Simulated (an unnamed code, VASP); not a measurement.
# One calculation of PbSe, two programs

```
Pb Se
1.0
    -0.25303    2.72971    3.06709
     2.72971   -0.25303    3.06709
     2.47667    2.47667    0.00000
Pb Se
1 1
Direct
  0.00000 0.00000 0.00000
  0.50000 0.50000 0.50000
```

Change from the starting cell: engineering shear strain xy -0.1650, equal normal strain along x and y -0.1100.

Alike in both runs: task single point; functional PBE; dispersion D3(BJ); k mesh 10 × 10 × 10; occupations gaussian, width 0.03 eV; no spin polarisation.

|  | VASP | unnamed code |
| --- | --- | --- |
| version | VASP 6.6.1 | unnamed code |
| potentials or method | VASP PAW PBE potentials, release 64 (Pb_d, Se) | scalar-relativistic, plane waves, PAW |
| plane-wave cutoff (eV) | 520 | 420 |
| valence electrons in the cell | 20 | 30 |

The unnamed code gave:

| Quantity | Value |
| --- | --- |
| gap on the k mesh at the Fermi level (eV) | none |
| pressure (GPa) | 22.0 |
| traceless stress, the component that is largest in VASP (GPa) | -19.25 |

What did VASP give for the same quantities?

gap on the k mesh at the Fermi level (eV): none; pressure (GPa): 22.0; traceless stress, the component that is largest in VASP (GPa): -19.29.

A gap of «none» marks a metal or a gap that the smearing closes. VASP's potentials hold 20 valence electrons a cell and the unnamed code's 30, so a difference there can come from the potentials and not from the codes.

Spin-orbit coupling is off throughout.

Cost of the runs:

- unnamed code: 4.1 s of wall time on 1 thread of an Intel Xeon Platinum 8559C (Emerald Rapids), started by `dft run input.yaml --threads 1 --pin off --max-ram 2048MiB --backend cpu --events-out ev --progress --plain --runs-dir out`.

Each run was timed once on a host shared with other jobs, which can slow it. A run may also have computed things that aren't shown. The unnamed code was a development build.
